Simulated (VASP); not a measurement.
Wanted: the native input for a VASP 6.6.1 run.

```yaml
Task: electric field gradients
Functional: PBEsol
Potentials_or_basis: VASP PAW PBE potentials, release 64 (Ag)
Cutoff: 400 eV
k_mesh: 14 × 14 × 14
Occupations: fermi-dirac, width 0.05 eV
Spin: no spin polarisation
Dipole_correction: no
Further_INCAR_settings: ALGO = Normal; EDIFF = 1e-08; NBANDS = 12
```

The structure of Ag lies in POSCAR:

```
Ag
1.0
    0.0000000000      2.0427500000      2.0427500000
    2.0427500000      0.0000000000      2.0427500000
    2.0427500000      2.0427500000      0.0000000000
Ag
1
Direct
    0.0000000000      0.0000000000      0.0000000000
```

One way to write it, as run:

INCAR

```
PREC     = Accurate       # precision mode
ENCUT    = 400            # plane-wave cutoff, eV
EDIFF    = 1E-8           # SCF threshold, eV
ISMEAR   = -1             # smearing method
SIGMA    = 0.05           # smearing width, eV
LREAL    = False          # projectors in reciprocal space
LASPH    = True           # aspherical terms in the spheres
NELM     = 120            # most SCF steps
ALGO     = Normal         # electronic algorithm
ISIF     = 2              # what is computed and relaxed
LWAVE    = False          # write WAVECAR
LCHARG   = False          # write CHGCAR
GGA      = PS             # functional
LEFG     = True         
NBANDS   = 12             # bands
GGA_COMPAT= False
```

KPOINTS

```
regular mesh
0
Gamma
  14 14 14
```

Potentials or basis: VASP PAW PBE potentials, release 64 (Ag).

Command:

```console
$ cat potpaw_PBE.64/Ag/POTCAR > POTCAR
$ mpirun -np 1 vasp_std > vasp.out
```

Results of the run:

```json
{
 "Pressure": "-3.1 GPa",
 "Band gap on the k mesh": "zero (an odd number of electrons rules out a gap without spin polarisation)",
 "Largest electric field gradient by atom": "under 0.05 V/Å² on every atom"
}
```

Caveat: the cell stands under tension; the PAW data sets were made with another functional, which shifts forces and pressure a little.

Wall time 14 s on 1 thread of Intel Xeon 8481C, on a shared host, peak memory 0.13 GiB.
